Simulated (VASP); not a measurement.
# O (Pm-3m) in VASP: notebook, part 2 of 2

VASP 6.6.1. The steps go on from the part before.

**4. Electric field gradients, PBE (volume scaled by 0.98)**

Input file INCAR:

```
SYSTEM = O
PREC = Accurate ; ENCUT = 520
EDIFF = 1E-8 ; ISMEAR = -1
SIGMA = 0.03 ; LREAL = .False.
LASPH = .True. ; NELM = 80
ALGO = Normal ; ISIF = 2
LWAVE = .False. ; LCHARG = .False.
GGA = PE ; LEFG = .True.
NBANDS = 9
```

Input file KPOINTS:

```
Automatic mesh
0
Gamma
  18 18 18
  0 0 0
```

Input file POSCAR:

```
O
1.0
    1.9837356088      0.0000000000      0.0000000000
    0.0000000000      1.9837356088      0.0000000000
    0.0000000000      0.0000000000      1.9837356088
O
1
Direct
    0.0000000000      0.0000000000      0.0000000000
```

Potentials or basis: VASP PAW PBE potentials, release 64 (O).

Launch:

```bash
$ cat potpaw_PBE.64/O/POTCAR > POTCAR
$ mpirun -np 1 vasp_std > vasp.out
```

OUTCAR:

```text
SYSTEM = O
   PREC = Accurate
   ENCUT = 520
   EDIFF = 1E-8
   ISMEAR = -1
   LREAL = .False.
   LASPH = .True.
   NELM = 80
   ISIF = 2
   GGA = PE

 ion  position               nearest neighbor table
   1  0.000  0.000  0.000-

  LATTYP: Found a simple cubic cell.
 ALAT       =     1.9837356088

  Lattice vectors:

 A1 = (   1.9837356088,   0.0000000000,   0.0000000000)
 A2 = (   0.0000000000,   1.9837356088,   0.0000000000)
 A3 = (   0.0000000000,   0.0000000000,   1.9837356088)

Analysis of symmetry for initial positions (statically):
=====================================================================
 Subroutine PRICEL returns:
 Original cell was already a primitive cell.

 Routine SETGRP: Setting up the symmetry group for a
 simple cubic supercell.

 Subroutine GETGRP returns: Found 48 space group operations
 (whereof 48 operations were pure point group operations)
 out of a pool of 48 trial point group operations.

The static configuration has the point symmetry O_h .

Analysis of symmetry for dynamics (positions and initial velocities):
=====================================================================
 Subroutine PRICEL returns:
 Original cell was already a primitive cell.

 Routine SETGRP: Setting up the symmetry group for a
 simple cubic supercell.

 Subroutine GETGRP returns: Found 48 space group operations
 (whereof 48 operations were pure point group operations)
 out of a pool of 48 trial point group operations.

The dynamic configuration has the point symmetry O_h .
[... 154 lines left out ...]
      1     -19.5622      2.00000
      2       3.9225      0.00000
      3       3.9225      0.00000
      4       3.9225      0.00000
      5      19.0027      0.00000
      6      30.0342      0.00000
      7      30.0342      0.00000
      8      47.8241      0.00000
      9      47.8241      0.00000
[... 265 lines left out ...]
 k-point    24 :       0.3333    0.1111    0.0000
  band No.  band energies     occupation
      1     -16.9662      2.00000
      2      -2.9209      2.00000
      3       3.6296      0.00000
      4       4.7607      0.00000
      5      22.2348      0.00000
      6      30.5940      0.00000
      7      33.8374      0.00000
      8      40.5409      0.00000
      9      42.8253      0.00000

 [... further k-points ...]

------------------------ aborting loop because EDIFF is reached ----------------------------------------

  FORCE on cell =-STRESS in cart. coord.  units (eV):
  Direction    XX          YY          ZZ          XY          YZ          ZX
  --------------------------------------------------------------------------------------
  -------------------------------------------------------------------------------------
  Total        0.1591847      0.1591847      0.1591847      0.0000000      0.0000000     -0.0000000
  in kB       32.6708634     32.6708634     32.6708634      0.0000000      0.0000000     -0.0000000
  external PRESSURE =      32.6708634 kB  Pullay stress =       0.0000000 kB

 VOLUME and BASIS-vectors are now :
 -----------------------------------------------------------------------------
  energy-cutoff  :      520.00
  volume of cell :        7.81
      direct lattice vectors                 reciprocal lattice vectors
     1.983735609  0.000000000  0.000000000     0.504099435  0.000000000  0.000000000
     0.000000000  1.983735609  0.000000000     0.000000000  0.504099435  0.000000000
     0.000000000  0.000000000  1.983735609     0.000000000  0.000000000  0.504099435

 POSITION                                       TOTAL-FORCE (eV/Angst)
 -----------------------------------------------------------------------------------
      0.00000      0.00000      0.00000         0.000000      0.000000      0.000000
 -----------------------------------------------------------------------------------
    total drift:                                0.000000     -0.000000      0.000000

  FREE ENERGIE OF THE ION-ELECTRON SYSTEM (eV)
  ---------------------------------------------------
  free  energy   TOTEN  =        -3.1144573797 eV

  energy  without entropy=       -3.1122093562  energy(sigma->0) =       -3.11333337

 Electric field gradients (V/A^2)
---------------------------------------------------------------------
 ion       V_xx      V_yy      V_zz      V_xy      V_xz      V_yz
---------------------------------------------------------------------
   1       0.000    -0.000    -0.000     0.000    -0.000     0.000
---------------------------------------------------------------------

 Electric field gradients after diagonalization (V/A^2)
 (convention: |V_zz| > |V_xx| > |V_yy|)
----------------------------------------------------------------------
 ion       V_xx      V_yy      V_zz     asymmetry (V_yy - V_xx)/ V_zz
----------------------------------------------------------------------
   1       0.000    -0.000    -0.000       0.627
----------------------------------------------------------------------

           NMR quadrupolar parameters

 Cq : quadrupolar parameter    Cq=e*Q*V_zz/h
 eta: asymmetry parameters     (V_yy - V_xx)/ V_zz
 Q  : nuclear electric quadrupole moment in mb (millibarn)
----------------------------------------------------------------------
 ion       Cq(MHz)       eta       Q (mb)
----------------------------------------------------------------------
   1      -0.000       0.627       1.000
----------------------------------------------------------------------
```

OSZICAR:

```text
N       E                     dE             d eps       ncg     rms          rms(c)
DAV:   1     0.480535122644E+01    0.48054E+01   -0.36674E+03  4419   0.643E+02
DAV:   2    -0.305806330939E+01   -0.78634E+01   -0.74870E+01  4583   0.861E+01
DAV:   3    -0.310853761128E+01   -0.50474E-01   -0.46577E-01  4852   0.546E+00
DAV:   4    -0.310857460878E+01   -0.36997E-04   -0.36997E-04  4853   0.149E-01
DAV:   5    -0.310857462868E+01   -0.19908E-07   -0.19417E-07  4679   0.292E-03    0.414E-01
DAV:   6    -0.311192253303E+01   -0.33479E-02   -0.46882E-04  4331   0.196E-01    0.259E-01
DAV:   7    -0.311444475093E+01   -0.25222E-02   -0.17398E-03  4209   0.361E-01    0.199E-02
DAV:   8    -0.311445768170E+01   -0.12931E-04   -0.27824E-05  4295   0.459E-02    0.678E-03
DAV:   9    -0.311445725365E+01    0.42805E-06   -0.80520E-07  4378   0.757E-03    0.472E-03
DAV:  10    -0.311445733231E+01   -0.78657E-07   -0.16531E-06  4162   0.104E-02    0.503E-04
DAV:  11    -0.311445731341E+01    0.18896E-07   -0.20451E-08  4313   0.118E-03    0.208E-04
DAV:  12    -0.311445737744E+01   -0.64029E-07   -0.18492E-09  4007   0.393E-04    0.191E-05
DAV:  13    -0.311445737971E+01   -0.22683E-08   -0.31893E-11  2040   0.450E-05
   1 F= -.31144574E+01 E0= -.31133334E+01  d E =-.224802E-02
```

stdout:

```text
POSCAR found type information on POSCAR O
 POSCAR found :  1 types and       1 ions
 scaLAPACK will be used
 LDA part: xc-table for (Slater+PW92), standard interpolation
 POSCAR, INCAR and KPOINTS ok, starting setup
 FFT: planning ... GRIDC
 FFT: planning ... GRID_SOFT
 FFT: planning ... GRID
 WAVECAR not read
 entering main loop
ion   1
```

Run time: 3.5 s. Hardware: 1 thread of Intel Xeon 6975P-C (Granite Rapids), shared host; peak memory 0.11 GiB.

What came out:

| Item | Value |
| --- | --- |
| Free energy | -3.1145 eV |
| Pressure | 3.3 GPa |
| Band gap on the k mesh | zero (band 3 reaches 4.93 eV, above the bottom of band 4 at -0.80 eV) |

Caveat: without QUAD_EFG the Cq values of the log hold for a quadrupole moment of 1 mb, not for the nuclei.

**5. The runs side by side**

| cell | gap on the mesh (eV) | pressure (GPa) |
| --- | --- | --- |
| a = 1.997 Å, 1 atom | none | -0.4 |
| a = 1.970 Å, 1 atom | none | 7.3 |
| a = 1.984 Å, 1 atom | none | 3.3 |

Alike in all rows: task electric field gradients; level PBE; potentials or basis VASP PAW PBE potentials, release 64 (O); no spin polarisation; k mesh 18 × 18 × 18; cutoff (eV) 520; smearing fermi-dirac 0.03 eV.

Total energies depend on the potentials used, so only differences within one code and one set of settings carry meaning.
